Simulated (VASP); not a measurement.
# TaBiO (P2_1/c) in VASP: single point with PBE

Aim: the single point of TaBiO with PBE.

All numbers are computed with VASP 6.6.1; they aren't measurements. Logs are shortened: lines on timing, memory, paths and dates and some standing lists are left out, and cuts for length are marked.

## 1. The cell of the first run

The structure is monoclinic, space group P2_1/c (No. 14). The conventional cell has a = 6.027 Å, b = 5.706 Å, c = 6.977 Å, α = 90.00°, β = 90.13°, γ = 90.00°. Within 2.7 Å of Ta (site symmetry 1) lie 3 O at 2.01 to 2.12 Å and 1 Ta at 2.69 Å. Bi (site symmetry 1) has 4 Ta at 2.97 to 3.50 Å and 6 Bi at 3.14 to 3.69 Å and 6 O at 3.38 to 3.59 Å within 3.9 Å. Within 2.7 Å of O (site symmetry 1) lie 3 Ta at 2.01 to 2.12 Å.

## 2. Single point, PBE

Contents of INCAR:

```
  ALGO = Fast
  EDIFF = 1E-6
  ENCUT = 520
  GGA = PE
  ISIF = 2
  ISMEAR = 0
  KPAR = 4
  LASPH = True
  LCHARG = True
  LREAL = False
  LVHAR = True
  LWAVE = False
  NBANDS = 76
  NELM = 60
  PREC = Accurate
  SIGMA = 0.01
```

Contents of KPOINTS:

```
k-points
0
Gamma
  6 6 6
```

Contents of POSCAR:

```
TaBiO
1.0
    6.0270790618      0.0000000000      0.0154134930
    0.0000000000      5.7058881346      0.0000000000
   -0.0021715435      0.0000000000      6.9766482009
Ta Bi O
4 4 4
Direct
    0.8636910012      0.9273043328      0.8593710536
    0.1363089988      0.4273043328      0.6406289464
    0.1363089988      0.0726956672      0.1406289464
    0.8636910012      0.5726956672      0.3593710536
    0.4109546167      0.7272507500      0.8996858943
    0.5890453833      0.2272507500      0.6003141057
    0.5890453833      0.2727492500      0.1003141057
    0.4109546167      0.7727492500      0.3996858943
    0.9217611002      0.7172846142      0.6341779945
    0.0782388998      0.2172846142      0.8658220055
    0.0782388998      0.2827153858      0.3658220055
    0.9217611002      0.7827153858      0.1341779945
```

Potentials or basis: VASP PAW PBE potentials, release 64 (Ta_pv, Bi_d, O).

Started as:

```sh
$ cat potpaw_PBE.64/Ta_pv/POTCAR potpaw_PBE.64/Bi_d/POTCAR potpaw_PBE.64/O/POTCAR > POTCAR
$ mpirun -np 4 vasp_std > vasp.out
```

OUTCAR:

```text
EDIFF = 1E-6
   ENCUT = 520
   GGA = PE
   ISIF = 2
   ISMEAR = 0
   LASPH = True
   LREAL = False
   NELM = 60
   PREC = Accurate

 ion  position               nearest neighbor table
   1  0.864  0.927  0.859-   9 2.01  10 2.10  12 2.12   3 2.69   5 2.97   6 2.99   7 3.07   5 3.50

   2  0.136  0.427  0.641-  10 2.01   9 2.10  11 2.12   4 2.69   6 2.97   5 2.99   8 3.07   6 3.50

   3  0.136  0.073  0.141-  11 2.01  12 2.10  10 2.12   1 2.69   7 2.97   8 2.99   5 3.07   7 3.50

   4  0.864  0.573  0.359-  12 2.01  11 2.10   9 2.12   2 2.69   8 2.97   7 2.99   6 3.07   8 3.50

   5  0.411  0.727  0.900-   1 2.97   2 2.99   3 3.07   7 3.14   8 3.50   8 3.50   1 3.50   7 3.58
                             6 3.69   6 3.69
   6  0.589  0.227  0.600-   2 2.97   1 2.99   4 3.07   8 3.14   7 3.50   7 3.50   2 3.50   8 3.58
                             5 3.69   5 3.69
   7  0.589  0.273  0.100-   3 2.97   4 2.99   1 3.07   5 3.14   6 3.50   6 3.50   3 3.50   5 3.58
                             8 3.69   8 3.69
   8  0.411  0.773  0.400-   4 2.97   3 2.99   2 3.07   6 3.14   5 3.50   5 3.50   4 3.50   6 3.58
                             7 3.69   7 3.69
   9  0.922  0.717  0.634-   1 2.01   2 2.10   4 2.12
  10  0.078  0.217  0.866-   2 2.01   1 2.10   3 2.12
  11  0.078  0.283  0.366-   3 2.01   4 2.10   2 2.12
  12  0.922  0.783  0.134-   4 2.01   3 2.10   1 2.12

  LATTYP: Found a simple monoclinic cell.
 ALAT       =     6.0270987708
 B/A-ratio  =     0.9467055961
 C/A-ratio  =     1.1575467408
 COS(beta)  =    -0.0022461073

  Lattice vectors:

 A1 = (   6.0270790618,   0.0000000000,   0.0154134930)
 A2 = (   0.0000000000,  -5.7058881346,   0.0000000000)
 A3 = (   0.0021715435,   0.0000000000,  -6.9766482009)

Analysis of symmetry for initial positions (statically):
=====================================================================
 Subroutine PRICEL returns:
 Original cell was already a primitive cell.

 Routine SETGRP: Setting up the symmetry group for a
 simple monoclinic supercell.

 Subroutine GETGRP returns: Found  4 space group operations
 (whereof  2 operations were pure point group operations)
 out of a pool of  4 trial point group operations.

The static configuration has the point symmetry S_2 .
 The point group associated with its full space group is C_2h.

Analysis of symmetry for dynamics (positions and initial velocities):
=====================================================================
 Subroutine PRICEL returns:
 Original cell was already a primitive cell.

 Routine SETGRP: Setting up the symmetry group for a
 simple monoclinic supercell.

 Subroutine GETGRP returns: Found  4 space group operations
 (whereof  2 operations were pure point group operations)
 out of a pool of  4 trial point group operations.

The dynamic configuration has the point symmetry S_2 .
 The point group associated with its full space group is C_2h.

 Subroutine INISYM returns: Found  4 space group operations
 (whereof  2 operations are pure point group operations),
 and found     1 'primitive' translations

----------------------------------------------------------------------------------------

                                     Primitive cell

  volume of cell :     239.9260

  direct lattice vectors                    reciprocal lattice vectors
     6.027079062  0.000000000  0.015413493     0.165917718  0.000000000  0.000051643
     0.000000000  5.705888135  0.000000000     0.000000000  0.175257554  0.000000000
    -0.002171543  0.000000000  6.976648201    -0.000366562  0.000000000  0.143335191

  length of vectors
     6.027098771  5.705888135  6.976648539     0.165917726  0.175257554  0.143335660

  position of ions in fractional coordinates (direct lattice)
     0.863691001  0.927304333  0.859371054
     0.136308999  0.427304333  0.640628946
     0.136308999  0.072695667  0.140628946
     0.863691001  0.572695667  0.359371054
     0.410954617  0.727250750  0.899685894
     0.589045383  0.227250750  0.600314106
     0.589045383  0.272749250  0.100314106
     0.410954617  0.772749250  0.399685894
     0.921761100  0.717284614  0.634177994
     0.078238900  0.217284614  0.865822006
     0.078238900  0.282715386  0.365822006
     0.921761100  0.782715386  0.134177994

  ion indices of the primitive-cell ions
   primitive index   ion index
                 1           1
                 2           2
                 3           3
                 4           4
                 5           5
                 6           6
                 7           7
                 8           8
                 9           9
                10          10
                11          11
                12          12

----------------------------------------------------------------------------------------

 KPOINTS: k-points

Automatic generation of k-mesh.
 Grid dimensions read from file:
 generate k-points for:    6    6    6

 Generating k-lattice:

  Cartesian coordinates                     Fractional coordinates (reciprocal lattice)
     0.027652953  0.000000000  0.000008607     0.166666667  0.000000000 -0.000000000
     0.000000000  0.029209592  0.000000000     0.000000000  0.166666667  0.000000000
    -0.000061094  0.000000000  0.023889199     0.000000000  0.000000000  0.166666667

  Length of vectors
     0.027652954  0.029209592  0.023889277

  Shift w.r.t. Gamma in fractional coordinates (k-lattice)
     0.000000000  0.000000000  0.000000000

 Subroutine IBZKPT returns following result:
 ===========================================

 Found     80 irreducible k-points:

 Following reciprocal coordinates:
            Coordinates               Weight
  0.000000  0.000000  0.000000      1.000000
  0.166667  0.000000  0.000000      2.000000
  0.333333  0.000000  0.000000      2.000000
  0.500000  0.000000  0.000000      1.000000
  0.000000  0.166667  0.000000      2.000000
  0.166667  0.166667  0.000000      4.000000
[... 16 lines left out ...]
  0.000000  0.166667  0.166667      4.000000
  0.166667  0.166667  0.166667      4.000000
 [... further k-points ...]
   k-points           NKPTS =     80   k-points in BZ     NKDIM =     80   number of bands    NBANDS=     76
   number of dos      NEDOS =    301   number of ions     NIONS =     12
   total plane-waves  NPLWV = 108864
   dimension x,y,z NGX =    48 NGY =   42 NGZ =   54
   dimension x,y,z NGXF=    96 NGYF=   84 NGZF=  108
   ions per type =               4   4   4
   NGX,Y,Z   is equivalent  to a cutoff of  13.24, 12.24, 12.87 a.u.
   NGXF,Y,Z  is equivalent  to a cutoff of  26.48, 24.47, 25.74 a.u.
 SYSTEM =  unknown system
   PREC   = accura    normal or accurate (medium, high low for compatibility)
   ISTART =      0    job   : 0-new  1-cont  2-samecut
   ICHARG =      2    charge: 1-file 2-atom 10-const
   ISPIN  =      1    spin polarized calculation?
   LNONCOLLINEAR =      F non collinear calculations
   LSORBIT =      F    spin-orbit coupling
   LASPH  =      T    aspherical Exc in radial PAW
   ENCUT  =  520.0 eV  38.22 Ry    6.18 a.u.  11.21 10.61 12.97*2*pi/ulx,y,z
   NELM   =     60;   NELMIN=  2; NELMDL= -5     # of ELM steps
   EDIFF  = 0.1E-05   stopping-criterion for ELM
   LREAL  =      F    real-space projection
   EDIFFG = 0.1E-04   stopping-criterion for IOM
   NSW    =      0    number of steps for IOM
   IBRION =     -1    ionic relax: 0-MD 1-quasi-New 2-CG
   NFREE  =      0    steps in history (QN), initial steepest desc. (CG)
   ISIF   =      2    stress and relaxation
   ISYM   =      2    0-nonsym 1-usesym 2-fastsym
   POTIM  = 0.5000    time-step for ionic-motion
   TEBEG  =    0.0;   TEEND  =   0.0 temperature during run
   PSTRESS=    0.0 pullay stress
   NELECT =     128.0000    total number of electrons
   NUPDOWN=      -1.0000    fix difference up-down
   EMIN   =  10.00;   EMAX   =-10.00  energy-range for DOS
   EFERMI =   0.00;   METHOD = LEGACY
   ISMEAR =     0;   SIGMA  =   0.01  broadening in eV -4-tet -1-fermi 0-gaus
   EFERMI_NEDOS =   21; number of points for ismear=-14 and -15
   IALGO  =     68    algorithm
   IMIX   =      4    mixing-type and parameters
     AMIX     =   0.40;   BMIX     =  1.00
     AMIX_MAG =   1.60;   BMIX_MAG =  1.00
  volume/ion in A,a.u.               =      19.99       134.93
  Fermi-wavevector in a.u.,A,eV,Ry     =   1.327758  2.509100 23.986286  1.762942
  Thomas-Fermi vector in A             =   2.457047
   LORBIT       =      0    0 simple, 1 ext, 2 COOP (PROOUT), +10 PAW based schemes
   GGA     = PE    functional components
   LHFCALC =     F    Hartree Fock is set to
   AEXX    =    0.0000 exact exchange contribution
   IVDW    =     0    specifies the selected vdW correction
   LEPSILON=     F    determine dielectric tensor
   LRPA    =     F    only Hartree local field effects (RPA)
 non-spin polarized calculation
 RMM-DIIS sequential band-by-band and
 Gauss-broadening in eV      SIGMA  =   0.01
  energy-cutoff  :      520.00
  volume of cell :      239.93
 maximum number of plane-waves:      6487
 NGX is ok and might be reduce to    48
   NGX = 23   NGY = 21   NGZ = 25

 number of electron     127.9999980 magnetization

 Free energy of the ion-electron system (eV)
  ---------------------------------------------------
  ext. energy  EPLUGINS =         0.00000000
  ---------------------------------------------------
  free energy    TOTEN  =       -93.22083759 eV

  energy without entropy =      -93.22066116  energy(sigma->0) =      -93.22074937

 E-fermi :   6.8531     XC(G=0): -10.7511

 val. band max:        6.8109905830   @ k =   0.1667   0.1667   0.0000
 cond. band min:       6.8572432993   @ k =  -0.3333   0.1667   0.1667
 fundamental gap:      0.0462527163
 Fermi energy:         6.8530751093

 k-point     1 :       0.0000    0.0000    0.0000
  band No.  band energies     occupation
      1     -29.3195      2.00000
      2     -29.2217      2.00000
      3     -29.1874      2.00000
      4     -29.1797      2.00000
      5     -29.0309      2.00000
      6     -29.0222      2.00000
[... 68 lines left out ...]
     75       9.4343      0.00000
     76       9.9206      0.00000
[... 1815 lines left out ...]
     75       9.1447      0.00000
     76       9.4940      0.00000

 [... further k-points ...]
[... 5 lines left out ...]
  --------------------------------------------------------------------------------------
  -------------------------------------------------------------------------------------
  Total        0.0983257      0.2837472      0.3502522      0.0000000      0.0000000      0.0663565
  in kB        0.6565990      1.8948061      2.3389134      0.0000000      0.0000000      0.4431155
  external PRESSURE =       1.6301062 kB  Pullay stress =       0.0000000 kB

 VOLUME and BASIS-vectors are now :
 -----------------------------------------------------------------------------
  energy-cutoff  :      520.00
  volume of cell :      239.93
      direct lattice vectors                 reciprocal lattice vectors
     6.027079062  0.000000000  0.015413493     0.165917718  0.000000000  0.000051643
     0.000000000  5.705888135  0.000000000     0.000000000  0.175257554  0.000000000
    -0.002171543  0.000000000  6.976648201    -0.000366562  0.000000000  0.143335191

 POSITION                                       TOTAL-FORCE (eV/Angst)
 -----------------------------------------------------------------------------------
      5.20367      5.29109      6.00884        -0.048482      0.009187      0.000282
      0.82015      2.43815      4.47154         0.048482      0.009187     -0.000282
      0.82124      0.41479      0.98322         0.048482     -0.009187     -0.000282
      5.20475      3.26774      2.52052        -0.048482     -0.009187      0.000282
      2.47490      4.14961      6.28313         0.002114      0.002829      0.001256
      3.54892      1.29667      4.19726        -0.002114      0.002829     -0.001256
      3.55001      1.55628      0.70894        -0.002114     -0.002829     -0.001256
      2.47599      4.40922      2.79480         0.002114     -0.002829      0.001256
      5.55415      4.09275      4.43864        -0.010827      0.011611     -0.021717
      0.46967      1.23980      6.04174         0.010827      0.011611      0.021717
      0.47076      1.61314      2.55342         0.010827     -0.011611      0.021717
      5.55524      4.46609      0.95032        -0.010827     -0.011611     -0.021717
 -----------------------------------------------------------------------------------
    total drift:                                0.000000     -0.000000      0.000000

  FREE ENERGIE OF THE ION-ELECTRON SYSTEM (eV)
  ---------------------------------------------------
  free  energy   TOTEN  =       -93.2208375874 eV

  energy  without entropy=      -93.2206611602  energy(sigma->0) =      -93.22074937
```

Wall time 19 min (4 MPI ranks of Oxide Virtual Turin-like, shared host); peak memory 1.1 GiB.

What came out:

```yaml
Free_energy: -93.2208 eV
Pressure: 0.2 GPa
Largest_force: 0.049 eV/Å
Band_gap_on_the_k_mesh: zero (bands 64 and 65 overlap by 0.10 eV)
```

Forces on the atoms (eV/Å):
```
Ta  -0.048  0.009  0.000
Ta   0.048  0.009  0.000
Ta   0.048 -0.009  0.000
Ta  -0.048 -0.009  0.000
Bi   0.002  0.003  0.001
Bi  -0.002  0.003 -0.001
Bi  -0.002 -0.003 -0.001
Bi   0.002 -0.003  0.001
O   -0.011  0.012 -0.022
O    0.011  0.012  0.022
O    0.011 -0.012  0.022
O   -0.011 -0.012 -0.022
```

Stress tensor (GPa, compression positive):
```
0.07 0.00 0.04
0.00 0.19 0.00
0.04 0.00 0.23
```

Caveat: spin-orbit coupling is left out, which moves the levels of the heavy elements.

The gap in the log of VASP goes by the Fermi energy; the results here count the filled bands.